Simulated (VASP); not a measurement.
# MoS2 in VASP: further runs, part 2 of 3

VASP 6.6.1. Earlier steps stand in the parts before.

### Step 3. Single point, PBE

This run uses another cell than the first one.

Contents of INCAR:

```
PREC = Accurate
ENCUT = 400
EDIFF = 1E-6
ISMEAR = 0
SIGMA = 0.02
LREAL = False
LASPH = True
NELM = 120
ALGO = Normal
ISIF = 2
LWAVE = False
LCHARG = False
LDIPOL = True
IDIPOL = 3
DIPOL = 0.5 0.5 0.437
GGA = PE
NBANDS = 20
GGA_COMPAT = False
NELMDL = -8
```

Contents of KPOINTS:

```
Automatic mesh
0
Gamma
  12 12 1
```

Contents of POSCAR:

```
MoS2
1.0
    3.1690000002      0.0000000000      0.0000000000
   -1.5845000001      2.7444345048      0.0000000000
    0.0000000000      0.0000000000     30.0605920028
S Mo
2 1
Direct
    0.3333333333      0.6666666667      0.3846351231
    0.3333333333      0.6666666667      0.4889535273
    0.6666666667      0.3333333333      0.4367943252
```

Potentials or basis: VASP PAW PBE potentials, release 64 (S, Mo_sv).

Started as:

```
$ cat potpaw_PBE.64/S/POTCAR potpaw_PBE.64/Mo_sv/POTCAR > POTCAR
$ mpirun -np 1 vasp_std > vasp.out
```

OUTCAR:

```text
PREC = Accurate
   ENCUT = 400
   EDIFF = 1E-6
   ISMEAR = 0
   LREAL = False
   LASPH = True
   NELM = 120
   ISIF = 2
   GGA = PE
   NELMDL = -8

 ion  position               nearest neighbor table
   1  0.333  0.667  0.385-   3 2.41   3 2.41   3 2.41
   2  0.333  0.667  0.489-   3 2.41   3 2.41   3 2.41
   3  0.667  0.333  0.437-   1 2.41   2 2.41   1 2.41   2 2.41   1 2.41   2 2.41

  LATTYP: Found a hexagonal cell.
 ALAT       =     3.1690000002
 C/A-ratio  =     9.4858289684

  Lattice vectors:

 A1 = (   3.1690000002,   0.0000000000,   0.0000000000)
[... 630 lines left out ...]
  --------------------------------------------------------------------------------------
  -------------------------------------------------------------------------------------
  Total        0.3192329      0.3192329     -0.1518308     -0.0000000      0.0000000      0.0000000
  in kB        1.9563454      1.9563454     -0.9304604     -0.0000000      0.0000000      0.0000000
  external PRESSURE =       0.9940768 kB  Pullay stress =       0.0000000 kB

 VOLUME and BASIS-vectors are now :
 -----------------------------------------------------------------------------
  energy-cutoff  :      400.00
  volume of cell :      261.44
      direct lattice vectors                 reciprocal lattice vectors
     3.169000000  0.000000000  0.000000000     0.315556958  0.182186895  0.000000000
    -1.584500000  2.744434505  0.000000000     0.000000000  0.364373789  0.000000000
     0.000000000  0.000000000 30.060592003     0.000000000  0.000000000  0.033266145

 POSITION                                       TOTAL-FORCE (eV/Angst)
 -----------------------------------------------------------------------------------
     -0.00000      1.82962     11.56236        -0.000000      0.000000      0.008770
     -0.00000      1.82962     14.69823        -0.000000      0.000000     -0.008770
      1.58450      0.91481     13.13030         0.000000     -0.000000      0.000000
 -----------------------------------------------------------------------------------
    total drift:                               -0.000000     -0.000000      0.000087

  FREE ENERGIE OF THE ION-ELECTRON SYSTEM (eV)
  ---------------------------------------------------
  free  energy   TOTEN  =       -21.8471654796 eV

  energy  without entropy=      -21.8471654796  energy(sigma->0) =      -21.84716548

 vacuum level on the upper side and lower side of the slab         2.601         2.601
```

OSZICAR:

```text
N       E                     dE             d eps       ncg     rms          rms(c)
DAV:   1     0.132025605166E+03    0.13203E+03   -0.11876E+04  1064   0.801E+02
DAV:   2    -0.111864008729E+02   -0.14321E+03   -0.13852E+03  1080   0.191E+02
DAV:   3    -0.232092366371E+02   -0.12023E+02   -0.11962E+02  1036   0.504E+01
[... 17 lines left out ...]
DAV:  21    -0.218471421742E+02   -0.28064E-04   -0.19186E-06   772   0.368E-03    0.180E-03
DAV:  22    -0.218471552016E+02   -0.13027E-04   -0.44369E-07   756   0.274E-03    0.742E-04
DAV:  23    -0.218471600287E+02   -0.48271E-05   -0.13339E-07   644   0.126E-03    0.552E-04
DAV:  24    -0.218471645281E+02   -0.44994E-05   -0.14656E-07   696   0.923E-04    0.345E-04
DAV:  25    -0.218471654796E+02   -0.95153E-06   -0.72785E-09   564   0.360E-04
   1 F= -.21847165E+02 E0= -.21847165E+02  d E =-.648288E-16
```

Wall time 2.7 min (1 thread of Intel Xeon (Emerald Rapids), shared host); peak memory 0.31 GiB.

Results:

| Property | Result |
| --- | --- |
| Free energy | -21.8472 eV |
| Largest force | 0.009 eV/Å |
| Band gap on the k mesh | 1.73 eV |

Forces in eV/Å, atoms in the order of the input:
```
S    0.000  0.000  0.009
S    0.000  0.000 -0.009
Mo   0.000  0.000  0.000
```

Levels at points of the mesh, in eV from the valence-band top:
| k point | band 9 | band 10 | band 11 | band 12 | band 13 | band 14 | band 15 | band 16 | band 17 | band 18 |
| --- | --- | --- | --- | --- | --- | --- | --- | --- | --- | --- |
| (0.00, 0.00, 0.00) | -2.57 | -1.82 | -1.46 | -1.46 | -0.05 | 2.80 | 2.80 | 3.03 | 3.03 | 5.40 |
| (0.50, 0.00, 0.00) | -4.08 | -3.14 | -1.92 | -0.93 | -0.63 | 2.30 | 2.81 | 3.90 | 4.33 | 6.19 |

### Step 4. Single point, PBE

Contents of INCAR:

```
ALGO = Normal
DIPOL = 0.5 0.5 0.500
EDIFF = 1E-6
ENCUT = 400
GGA = PE
GGA_COMPAT = F
IDIPOL = 3
ISIF = 2
ISMEAR = 0
LASPH = T
LCHARG = T
LDIPOL = T
LELF = T
LREAL = F
LVACPOTAV = T
LVHAR = T
LWAVE = F
NBANDS = 20
NELM = 120
NELMDL = -8
PREC = Accurate
SIGMA = 0.02
```

Contents of KPOINTS:

```
k-points
0
Gamma
  9 9 1
```

Contents of POSCAR:

```
MoS2
1.0
    3.1847432550      0.0000000000      0.0000000000
   -1.5923716280      2.7580685640      0.0000000000
    0.0000000000      0.0000000000     26.2508232100
S Mo
2 1
Direct
    0.3333333333      0.6666666667      0.4404702173
    0.3333333333      0.6666666667      0.5595297827
    0.6666666667      0.3333333333      0.5000000000
```

Potentials or basis: VASP PAW PBE potentials, release 64 (S, Mo_sv).

Started as:

```
$ cat potpaw_PBE.64/S/POTCAR potpaw_PBE.64/Mo_sv/POTCAR > POTCAR
$ mpirun -np 1 vasp_std > vasp.out
```

OUTCAR:

```text
EDIFF = 1E-6
   ENCUT = 400
   GGA = PE
   ISIF = 2
   ISMEAR = 0
   LASPH = T
   LREAL = F
   NELM = 120
   NELMDL = -8
   PREC = Accurate

 ion  position               nearest neighbor table
   1  0.333  0.667  0.440-   3 2.41   3 2.41   3 2.41
   2  0.333  0.667  0.560-   3 2.41   3 2.41   3 2.41
   3  0.667  0.333  0.500-   1 2.41   2 2.41   1 2.41   2 2.41   1 2.41   2 2.41

  LATTYP: Found a hexagonal cell.
 ALAT       =     3.1847432550
 C/A-ratio  =     8.2426811545

  Lattice vectors:

 A1 = (   3.1847432550,   0.0000000000,   0.0000000000)
 A2 = (  -1.5923716280,   2.7580685640,   0.0000000000)
 A3 = (   0.0000000000,   0.0000000000,  26.2508232100)

Analysis of symmetry for initial positions (statically):
=====================================================================
 Subroutine PRICEL returns:
 Original cell was already a primitive cell.

 Routine SETGRP: Setting up the symmetry group for a
 hexagonal supercell.

 Subroutine GETGRP returns: Found 12 space group operations
 (whereof 12 operations were pure point group operations)
 out of a pool of 24 trial point group operations.

The static configuration has the point symmetry D_3h.

Analysis of symmetry for dynamics (positions and initial velocities):
=====================================================================
 Subroutine PRICEL returns:
 Original cell was already a primitive cell.

 Routine SETGRP: Setting up the symmetry group for a
 hexagonal supercell.

 Subroutine GETGRP returns: Found 12 space group operations
 (whereof 12 operations were pure point group operations)
 out of a pool of 24 trial point group operations.

The dynamic configuration has the point symmetry D_3h.

[... 104 lines left out ...]
   IALGO  =     38    algorithm
   IMIX   =      4    mixing-type and parameters
     AMIX     =   0.40;   BMIX     =  1.00
     AMIX_MAG =   1.60;   BMIX_MAG =  1.00
  volume/ion in A,a.u.               =      76.86       518.68
  Fermi-wavevector in a.u.,A,eV,Ry     =   0.790906  1.494597  8.510894  0.625533
  Thomas-Fermi vector in A             =   1.896341
   LORBIT       =      0    0 simple, 1 ext, 2 COOP (PROOUT), +10 PAW based schemes
   GGA     = PE    functional components
   LHFCALC =     F    Hartree Fock is set to
   AEXX    =    0.0000 exact exchange contribution
   IVDW    =     0    specifies the selected vdW correction
   LEPSILON=     F    determine dielectric tensor
   LRPA    =     F    only Hartree local field effects (RPA)
 non-spin polarized calculation
 Gauss-broadening in eV      SIGMA  =   0.02
  energy-cutoff  :      400.00
  volume of cell :      230.58
 maximum number of plane-waves:      4217
 NGX is ok and might be reduce to    24

 dipolmoment           0.000000      0.000000      0.000000 electrons x Angstroem

 number of electron      26.0000000 magnetization

 dipolmoment           0.000000      0.000000     -0.000000 electrons x Angstroem

 Free energy of the ion-electron system (eV)
  ---------------------------------------------------
  ext. energy  EPLUGINS =         0.00000000
  ---------------------------------------------------
  free energy    TOTEN  =       -21.84944899 eV

  energy without entropy =      -21.84944899  energy(sigma->0) =      -21.84944899

 E-fermi :  -2.8646     XC(G=0):  -2.9281

 val. band max:       -2.9574921338   @ k =   0.0000   0.0000   0.0000
 cond. band min:      -1.2900192356   @ k =   0.3333   0.3333   0.0000
 fundamental gap:      1.6674728981
 Fermi energy:        -2.8646096234

 k-point     1 :       0.0000    0.0000    0.0000
  band No.  band energies     occupation
      1     -63.8196      2.00000
      2     -37.9606      2.00000
      3     -37.7581      2.00000
      4     -37.7581      2.00000
      5     -17.0195      2.00000
      6     -15.7222      2.00000
[... 265 lines left out ...]
     19       4.6656      0.00000
     20       6.6622      0.00000

------------------------ aborting loop because EDIFF is reached ----------------------------------------

  FORCE on cell =-STRESS in cart. coord.  units (eV):
  Direction    XX          YY          ZZ          XY          YZ          ZX
  --------------------------------------------------------------------------------------
  -------------------------------------------------------------------------------------
  Total       -0.1300816     -0.1300816     -0.1504141      0.0000000     -0.0000000      0.0000000
  in kB       -0.9038661     -0.9038661     -1.0451454      0.0000000     -0.0000000      0.0000000
  external PRESSURE =      -0.9509592 kB  Pullay stress =       0.0000000 kB

 VOLUME and BASIS-vectors are now :
 -----------------------------------------------------------------------------
  energy-cutoff  :      400.00
  volume of cell :      230.58
      direct lattice vectors                 reciprocal lattice vectors
     3.184743255  0.000000000  0.000000000     0.313997054  0.181286284  0.000000000
    -1.592371628  2.758068564  0.000000000     0.000000000  0.362572567  0.000000000
     0.000000000  0.000000000 26.250823210     0.000000000  0.000000000  0.038094043

 POSITION                                       TOTAL-FORCE (eV/Angst)
 -----------------------------------------------------------------------------------
     -0.00000      1.83871     11.56271        -0.000000     -0.000000      0.008500
     -0.00000      1.83871     14.68812        -0.000000     -0.000000     -0.008500
      1.59237      0.91936     13.12541         0.000000      0.000000      0.000000
 -----------------------------------------------------------------------------------
    total drift:                               -0.000000      0.000000      0.000000

  FREE ENERGIE OF THE ION-ELECTRON SYSTEM (eV)
  ---------------------------------------------------
  free  energy   TOTEN  =       -21.8494489948 eV

  energy  without entropy=      -21.8494489948  energy(sigma->0) =      -21.84944899

 vacuum level on the upper side and lower side of the slab         2.963         2.963
```

OSZICAR:

```text
N       E                     dE             d eps       ncg     rms          rms(c)
DAV:   1     0.129620952367E+03    0.12962E+03   -0.11945E+04   672   0.810E+02
DAV:   2    -0.115170659134E+02   -0.14114E+03   -0.13832E+03   664   0.197E+02
DAV:   3    -0.231893480596E+02   -0.11672E+02   -0.11572E+02   676   0.497E+01
[... 17 lines left out ...]
DAV:  21    -0.218494198362E+02   -0.29728E-04   -0.19078E-06   492   0.358E-03    0.228E-03
DAV:  22    -0.218494401921E+02   -0.20356E-04   -0.77300E-07   448   0.347E-03    0.858E-04
DAV:  23    -0.218494448021E+02   -0.46100E-05   -0.14491E-07   456   0.140E-03    0.595E-04
DAV:  24    -0.218494484389E+02   -0.36368E-05   -0.11953E-07   424   0.861E-04    0.219E-04
DAV:  25    -0.218494489948E+02   -0.55593E-06   -0.73261E-09   352   0.321E-04
   1 F= -.21849449E+02 E0= -.21849449E+02  d E =-.603088E-13
```

stdout:

```text
POSCAR found type information on POSCAR S Mo
 POSCAR found :  2 types and       3 ions
 scaLAPACK will be used
 LDA part: xc-table for (Slater+PW92), standard interpolation
 POSCAR, INCAR and KPOINTS ok, starting setup
 FFT: planning ... GRIDC
 FFT: planning ... GRID_SOFT
 FFT: planning ... GRID
 WAVECAR not read
 entering main loop
 -----------------------------------------------------------------------------
|                                                                             |
|           W    W    AA    RRRRR   N    N  II  N    N   GGGG   !!!           |
|           W    W   A  A   R    R  NN   N  II  NN   N  G    G  !!!           |
|           W    W  A    A  R    R  N N  N  II  N N  N  G       !!!           |
|           W WW W  AAAAAA  RRRRR   N  N N  II  N  N N  G  GGG   !            |
|           WW  WW  A    A  R   R   N   NN  II  N   NN  G    G                |
|           W    W  A    A  R    R  N    N  II  N    N   GGGG   !!!           |
|                                                                             |
|     Did not find any points to average over, which means that no vacuum     |
|     field-free region was found. Please increase the size of  your cell     |
|     in the dimension of the dipole correction to obtain accurate            |
|     workfunction values.                                                    |
|                                                                             |
 -----------------------------------------------------------------------------
```

It took 40 s on 1 thread of Intel Xeon 8481C, shared host; peak memory 0.28 GiB.

Results:

| Property | Result |
| --- | --- |
| Free energy | -21.8494 eV |
| Largest force | 0.009 eV/Å |
| Band gap on the k mesh | 1.67 eV (least direct gap 1.68 eV) |

Forces on the atoms (eV/Å):
```
S    0.000  0.000  0.009
S    0.000  0.000 -0.009
Mo   0.000  0.000  0.000
```

Levels at points of the mesh, in eV from the valence-band top:
```tsv
k point	band 9	band 10	band 11	band 12	band 13	band 14	band 15	band 16	band 17	band 18
(0.00, 0.00, 0.00)	-2.60	-1.77	-1.50	-1.50	0.00	2.76	2.76	3.01	3.01	5.40
```

[end of part 2 of 3]
